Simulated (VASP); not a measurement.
# Ge (Fd-3m) in VASP: a series of runs

Ge is run at these levels: PBE; tasks: single point.

Program: VASP 6.6.1. These are calculated values, not measurements. Logs are shortened: lines on timing, memory, paths and dates and some standing lists are left out, and cuts for length are marked.

## 1. The cell of the first run

It takes space group Fd-3m (No. 227, cubic). The conventional cell has a = 5.772 Å, b = 5.772 Å, c = 5.772 Å, α = 90.00°, β = 90.00°, γ = 90.00°. Within 3.3 Å of Ge (site symmetry -43m) lie 4 Ge at 2.50 Å.

## 2. Single point, PBE

INCAR reads:

```
SYSTEM = Ge
PREC = Accurate ; ENCUT = 500
EDIFF = 1E-6 ; ISMEAR = -1
SIGMA = 0.3 ; LREAL = .False.
LASPH = .True. ; NELM = 120
ALGO = Normal ; ISIF = 2
LWAVE = .False. ; LCHARG = .False.
GGA = PE ; NBANDS = 21
GGA_COMPAT = .False.
```

KPOINTS reads:

```
Automatic mesh
0
Gamma
  10 10 10
  0 0 0
```

POSCAR reads:

```
Ge
1.0
    0.0000000000      2.8859759802      2.8859759802
    2.8859759802      0.0000000000      2.8859759802
    2.8859759802      2.8859759802      0.0000000000
Ge
2
Direct
    0.5000000000      0.5000000000      0.5000000000
    0.7500000000      0.7500000000      0.7500000000
```

Potentials or basis: VASP PAW PBE potentials, release 64 (Ge_d).

Command:

```bash
$ cat potpaw_PBE.64/Ge_d/POTCAR > POTCAR
$ mpirun -np 1 vasp_std > vasp.out
```

OUTCAR:

```text
SYSTEM = Ge
   PREC = Accurate
   ENCUT = 500
   EDIFF = 1E-6
   ISMEAR = -1
   LREAL = .False.
   LASPH = .True.
   NELM = 120
   ISIF = 2
   GGA = PE

 ion  position               nearest neighbor table
   1  0.500  0.500  0.500-   2 2.50   2 2.50   2 2.50   2 2.50
   2  0.750  0.750  0.750-   1 2.50   1 2.50   1 2.50   1 2.50

  LATTYP: Found a face centered cubic cell.
 ALAT       =     5.7719519604

  Lattice vectors:

 A1 = (   0.0000000000,   2.8859759802,   2.8859759802)
 A2 = (   2.8859759802,   0.0000000000,   2.8859759802)
 A3 = (   2.8859759802,   2.8859759802,   0.0000000000)

Analysis of symmetry for initial positions (statically):
=====================================================================
 Subroutine PRICEL returns:
 Original cell was already a primitive cell.

 Routine SETGRP: Setting up the symmetry group for a
 face centered cubic supercell.

 Subroutine GETGRP returns: Found 48 space group operations
 (whereof 24 operations were pure point group operations)
 out of a pool of 48 trial point group operations.

The static configuration has the point symmetry T_d .
 The point group associated with its full space group is O_h .

Analysis of symmetry for dynamics (positions and initial velocities):
=====================================================================
 Subroutine PRICEL returns:
 Original cell was already a primitive cell.

 Routine SETGRP: Setting up the symmetry group for a
 face centered cubic supercell.

 Subroutine GETGRP returns: Found 48 space group operations
 (whereof 24 operations were pure point group operations)
 out of a pool of 48 trial point group operations.

The dynamic configuration has the point symmetry T_d .
 The point group associated with its full space group is O_h .

 Subroutine INISYM returns: Found 48 space group operations
 (whereof 24 operations are pure point group operations),
 and found     1 'primitive' translations

----------------------------------------------------------------------------------------

                                     Primitive cell

  volume of cell :      48.0738

  direct lattice vectors                    reciprocal lattice vectors
     0.000000000  2.885975980  2.885975980    -0.173251615  0.173251615  0.173251615
     2.885975980  0.000000000  2.885975980     0.173251615 -0.173251615  0.173251615
     2.885975980  2.885975980  0.000000000     0.173251615  0.173251615 -0.173251615

  length of vectors
     4.081386372  4.081386372  4.081386372     0.300080600  0.300080600  0.300080600

  position of ions in fractional coordinates (direct lattice)
     0.500000000  0.500000000  0.500000000
     0.750000000  0.750000000  0.750000000

  ion indices of the primitive-cell ions
   primitive index   ion index
                 1           1
                 2           2

----------------------------------------------------------------------------------------

 KPOINTS: Automatic mesh

Automatic generation of k-mesh.
 Grid dimensions read from file:
 generate k-points for:   10   10   10

 Generating k-lattice:

  Cartesian coordinates                     Fractional coordinates (reciprocal lattice)
    -0.017325162  0.017325162  0.017325162     0.100000000  0.000000000  0.000000000
     0.017325162 -0.017325162  0.017325162     0.000000000  0.100000000  0.000000000
     0.017325162  0.017325162 -0.017325162     0.000000000  0.000000000  0.100000000

  Length of vectors
     0.030008060  0.030008060  0.030008060

  Shift w.r.t. Gamma in fractional coordinates (k-lattice)
     0.000000000  0.000000000  0.000000000

 Subroutine IBZKPT returns following result:
 ===========================================

 Found     47 irreducible k-points:

 Following reciprocal coordinates:
            Coordinates               Weight
  0.000000  0.000000  0.000000      1.000000
  0.100000  0.000000  0.000000      8.000000
  0.200000  0.000000  0.000000      8.000000
  0.300000  0.000000  0.000000      8.000000
  0.400000  0.000000  0.000000      8.000000
  0.500000  0.000000  0.000000      4.000000
[... 16 lines left out ...]
  0.300000  0.300000  0.000000      6.000000
  0.400000  0.300000  0.000000     24.000000
 [... further k-points ...]
   k-points           NKPTS =     47   k-points in BZ     NKDIM =     47   number of bands    NBANDS=     21
   number of dos      NEDOS =    301   number of ions     NIONS =      2
   total plane-waves  NPLWV =  27000
   dimension x,y,z NGX =    30 NGY =   30 NGZ =   30
   dimension x,y,z NGXF=    60 NGYF=   60 NGZF=   60
   ions per type =               2
   NGX,Y,Z   is equivalent  to a cutoff of  12.22, 12.22, 12.22 a.u.
   NGXF,Y,Z  is equivalent  to a cutoff of  24.44, 24.44, 24.44 a.u.
 SYSTEM =  Ge
   PREC   = accura    normal or accurate (medium, high low for compatibility)
   ISTART =      0    job   : 0-new  1-cont  2-samecut
   ICHARG =      2    charge: 1-file 2-atom 10-const
   ISPIN  =      1    spin polarized calculation?
   LNONCOLLINEAR =      F non collinear calculations
   LSORBIT =      F    spin-orbit coupling
   LASPH  =      T    aspherical Exc in radial PAW
   ENCUT  =  500.0 eV  36.75 Ry    6.06 a.u.   7.44  7.44  7.44*2*pi/ulx,y,z
   NELM   =    120;   NELMIN=  2; NELMDL= -5     # of ELM steps
   EDIFF  = 0.1E-05   stopping-criterion for ELM
   LREAL  =      F    real-space projection
   EDIFFG = 0.1E-04   stopping-criterion for IOM
   NSW    =      0    number of steps for IOM
   IBRION =     -1    ionic relax: 0-MD 1-quasi-New 2-CG
   NFREE  =      0    steps in history (QN), initial steepest desc. (CG)
   ISIF   =      2    stress and relaxation
   ISYM   =      2    0-nonsym 1-usesym 2-fastsym
   POTIM  = 0.5000    time-step for ionic-motion
   TEBEG  =    0.0;   TEEND  =   0.0 temperature during run
   PSTRESS=    0.0 pullay stress
   NELECT =      28.0000    total number of electrons
   NUPDOWN=      -1.0000    fix difference up-down
   EMIN   =  10.00;   EMAX   =-10.00  energy-range for DOS
   EFERMI =   0.00;   METHOD = LEGACY
   ISMEAR =    -1;   SIGMA  =   0.30  broadening in eV -4-tet -1-fermi 0-gaus
   EFERMI_NEDOS =   21; number of points for ismear=-14 and -15
   IALGO  =     38    algorithm
   IMIX   =      4    mixing-type and parameters
     AMIX     =   0.40;   BMIX     =  1.00
     AMIX_MAG =   1.60;   BMIX_MAG =  1.00
  volume/ion in A,a.u.               =      24.04       162.21
  Fermi-wavevector in a.u.,A,eV,Ry     =   1.367177  2.583590 25.431648  1.869173
  Thomas-Fermi vector in A             =   2.493253
   LORBIT       =      0    0 simple, 1 ext, 2 COOP (PROOUT), +10 PAW based schemes
   GGA     = PE    functional components
   LHFCALC =     F    Hartree Fock is set to
   AEXX    =    0.0000 exact exchange contribution
   IVDW    =     0    specifies the selected vdW correction
   LEPSILON=     F    determine dielectric tensor
   LRPA    =     F    only Hartree local field effects (RPA)
 non-spin polarized calculation
  energy-cutoff  :      500.00
  volume of cell :       48.07
 maximum number of plane-waves:      1243
 NGX is ok and might be reduce to    30

 number of electron      27.9999975 magnetization

 Free energy of the ion-electron system (eV)
  ---------------------------------------------------
  ext. energy  EPLUGINS =         0.00000000
  ---------------------------------------------------
  free energy    TOTEN  =        -9.06172378 eV

  energy without entropy =       -8.97688386  energy(sigma->0) =       -9.01930382

 E-fermi :   4.4560     XC(G=0):  -9.6512

 val. band max:        4.4261973992   @ k =   0.5000   0.0000   0.0000
 cond. band min:       4.5068681329   @ k =   0.4000   0.0000   0.0000
 fundamental gap:      0.0806707337
 Fermi energy:         4.4559788878

 k-point     1 :       0.0000    0.0000    0.0000
  band No.  band energies     occupation
      1     -20.3233      2.00000
      2     -20.3233      2.00000
      3     -20.3233      2.00000
      4     -20.2914      2.00000
      5     -20.2914      2.00000
      6     -20.1111      2.00000
[... 13 lines left out ...]
     20      13.7458      0.00000
     21      13.7458      0.00000

 k-point     2 :       0.1000    0.0000    0.0000
  band No.  band energies     occupation
      1     -20.3281      2.00000
      2     -20.3281      2.00000
      3     -20.3219      2.00000
      4     -20.2847      2.00000
      5     -20.2847      2.00000
      6     -20.1196      2.00000
[... 13 lines left out ...]
     20      13.0884      0.00000
     21      13.0884      0.00000

 k-point     3 :       0.2000    0.0000    0.0000
  band No.  band energies     occupation
      1     -20.3357      2.00000
      2     -20.3357      2.00000
      3     -20.3181      2.00000
      4     -20.2728      2.00000
      5     -20.2728      2.00000
      6     -20.1302      2.00000
[... 13 lines left out ...]
     20      12.6067      0.00000
     21      12.6067      0.00000

 k-point     4 :       0.3000    0.0000    0.0000
  band No.  band energies     occupation
      1     -20.3410      2.00000
      2     -20.3410      2.00000
      3     -20.3133      2.00000
      4     -20.2627      2.00000
      5     -20.2627      2.00000
      6     -20.1379      2.00000
[... 13 lines left out ...]
     20      12.9409      0.00000
     21      12.9409      0.00000

 k-point     5 :       0.4000    0.0000    0.0000
  band No.  band energies     occupation
      1     -20.3437      2.00000
      2     -20.3437      2.00000
      3     -20.3092      2.00000
      4     -20.2571      2.00000
      5     -20.2571      2.00000
      6     -20.1417      2.00000
[... 13 lines left out ...]
     20      14.0881      0.00000
     21      14.0881      0.00000
[... 382 lines left out ...]
     20      13.4885      0.00000
     21      15.4642      0.00000

 k-point    22 :      -0.2000    0.2000    0.0000
  band No.  band energies     occupation
      1     -20.3483      2.00000
      2     -20.3483      2.00000
      3     -20.2998      2.00000
      4     -20.2637      2.00000
      5     -20.2445      2.00000
      6     -20.1586      2.00000
[... 13 lines left out ...]
     20      13.9910      0.00000
     21      14.4607      0.00000

 k-point    23 :       0.3000    0.3000    0.0000
  band No.  band energies     occupation
      1     -20.3435      2.00000
      2     -20.3435      2.00000
      3     -20.3224      2.00000
      4     -20.2509      2.00000
      5     -20.2156      2.00000
      6     -20.2047      2.00000
[... 13 lines left out ...]
     20      15.2288      0.00000
     21      15.2581      0.00000

 k-point    24 :       0.4000    0.3000    0.0000
  band No.  band energies     occupation
      1     -20.3522      2.00000
      2     -20.3475      2.00000
      3     -20.3083      2.00000
      4     -20.2381      2.00000
      5     -20.2197      2.00000
      6     -20.2010      2.00000
[... 13 lines left out ...]
     20      15.6708      0.00000
     21      15.9142      0.00000

 [... further k-points ...]
[... 5 lines left out ...]
  --------------------------------------------------------------------------------------
  -------------------------------------------------------------------------------------
  Total       -0.0466536     -0.0466536     -0.0466536     -0.0000000      0.0000000     -0.0000000
  in kB       -1.5548460     -1.5548460     -1.5548460     -0.0000000      0.0000000     -0.0000000
  external PRESSURE =      -1.5548460 kB  Pullay stress =       0.0000000 kB

 VOLUME and BASIS-vectors are now :
 -----------------------------------------------------------------------------
  energy-cutoff  :      500.00
  volume of cell :       48.07
      direct lattice vectors                 reciprocal lattice vectors
     0.000000000  2.885975980  2.885975980    -0.173251615  0.173251615  0.173251615
     2.885975980  0.000000000  2.885975980     0.173251615 -0.173251615  0.173251615
     2.885975980  2.885975980  0.000000000     0.173251615  0.173251615 -0.173251615

 POSITION                                       TOTAL-FORCE (eV/Angst)
 -----------------------------------------------------------------------------------
      2.88598      2.88598      2.88598        -0.000000     -0.000000     -0.000000
      4.32896      4.32896      4.32896         0.000000      0.000000      0.000000
 -----------------------------------------------------------------------------------
    total drift:                                0.000000     -0.000000     -0.000000

  FREE ENERGIE OF THE ION-ELECTRON SYSTEM (eV)
  ---------------------------------------------------
  free  energy   TOTEN  =        -9.0617237799 eV

  energy  without entropy=       -8.9768838605  energy(sigma->0) =       -9.01930382
```

Run time: 33 s. Hardware: 1 thread of Intel Xeon (Emerald Rapids), shared host; peak memory 0.18 GiB.

Results:

| Quantity | Value |
| --- | --- |
| Free energy | -9.0617 eV |
| Pressure | -0.2 GPa |
| Band gap on the k mesh | zero (filled and empty bands touch) |

Levels at points of the mesh, in eV from the Fermi level:
```
           k point  band 12  band 13  band 14  band 15  band 16  band 17
(0.00, 0.00, 0.00)    -0.54    -0.04    -0.04    -0.04     2.49     2.49
(0.50, 0.00, 0.00)    -7.37    -1.35    -1.35    -0.03     3.68     3.68
(0.50, 0.50, 0.00)    -8.71    -2.91    -2.91     0.79     0.79     8.99
```

Caveat: so wide a smearing shifts energies and pressures; semilocal functionals underestimate gaps, and a narrow one can read as zero.

[end of part 1 of 3]

The gap in the log of VASP goes by the Fermi energy; the results here count the filled bands.